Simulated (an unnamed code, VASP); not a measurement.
## One calculation of Na3Rh, two programs

```
Na Rh
1.0
     4.71113    0.00000    0.00000
    -2.35557    4.07996    0.00000
     0.00000    0.00000    5.93997
Na Rh
3 1
Cartesian
  -1.2246 3.4270 2.7114
  0.0000 1.3059 2.7114
  1.2246 3.4270 2.7114
  0.0000 2.7200 5.4949
```

Alike in both runs: task single point; functional PBE; k mesh 6 × 6 × 4; occupations gaussian, width 0.1 eV; no spin polarisation.

|  | VASP | unnamed code |
| --- | --- | --- |
| version | VASP 6.6.1 | unnamed code |
| potentials or method | VASP PAW PBE potentials, release 64 (Na_pv, Rh_pv), cutoff 520 eV | scalar-relativistic, plane waves, PAW |
| valence electrons in the cell | 36 | 44 |

The unnamed code gave:

* gap on the k mesh at the Fermi level (eV): none
* pressure (GPa): 4.1
* traceless stress, the component that is largest in VASP (GPa): -14.57
* rms of the force components (eV/Å): 0.459

Q: Which values does VASP return?

A: gap on the k mesh at the Fermi level (eV): none; pressure (GPa): 4.1; traceless stress, the component that is largest in VASP (GPa): -14.59; rms of the force components (eV/Å): 0.463.

Atom by atom the forces differ by 0.004 eV/Å (rms over components). A gap of «none» marks a metal or a gap that the smearing closes. The functional is the same, so the differences come from potentials, cutoffs and numerics. VASP's potentials hold 36 valence electrons a cell and the unnamed code's 44, so a difference there can come from the potentials and not from the codes.

Time and hardware:

- unnamed code: 5.1 s of wall time on 1 thread of an Intel Xeon at 2.7 GHz, started by `dft run input.yaml --threads 1 --pin off --max-ram 2560MiB --backend cpu --events-out ev --progress --plain --runs-dir out`.

Each run was timed once on a host shared with other jobs, which can slow it. A time includes anything else that the run computed. The unnamed code was a development build. These times show the scale of the cost.
